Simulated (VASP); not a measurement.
A run of VASP 6.6.1 is set up as follows.

Contents of INCAR:

```
SYSTEM = Ni2Ge
PREC = Accurate
ENCUT = 520
EDIFF = 1E-6
ISMEAR = 0
SIGMA = 0.15
LREAL = .False.
LASPH = .True.
NELM = 100
ALGO = Fast
ISIF = 2
LWAVE = .False.
LCHARG = .False.
GGA = PS
NBANDS = 43
```

File KPOINTS:

```
Automatic mesh
0
Gamma
  12 12 10
  0 0 0
```

POSCAR

```
Ni2Ge
1.0
    3.9719628383      0.0000000000      0.0000000000
   -1.9859814191      3.4398207208      0.0000000000
    0.0000000000      0.0000000000      5.0140594270
Ni Ge
4 2
Direct
    0.6666666667      0.3333333333      0.3023527900
    0.3333333333      0.6666666667      0.6976472100
    0.0000000000      0.0000000000      0.0000000000
    0.0000000000      0.0000000000      0.5000000000
    0.6666666667      0.3333333333      0.7964555782
    0.3333333333      0.6666666667      0.2035444218
```

Potentials or basis: VASP PAW PBE potentials, release 64 (Ni, Ge_d).

Run with:

```console
$ cat potpaw_PBE.64/Ni/POTCAR potpaw_PBE.64/Ge_d/POTCAR > POTCAR
$ mpirun -np 1 vasp_std > vasp.out
```

(1) Estimate the pressure.

(2) Predict the largest force.

(3) Predict the band gap on the k mesh.

Answers

(1) -0.2 GPa.

(2) 0.661 eV/Å.

(3) zero (bands 34 and 35 overlap by 2.85 eV).

Caveat: the cell differs from its parent crystal (atoms displaced along a vibrational mode); the PAW data sets were made with another functional, which shifts forces and pressure a little.

The PBEsol single point behind this (6 atoms in its input) took 8.8 min on one MPI rank of Intel Xeon Platinum 8259CL (Skylake/Cascade Lake). The host was shared, so the time is rough.
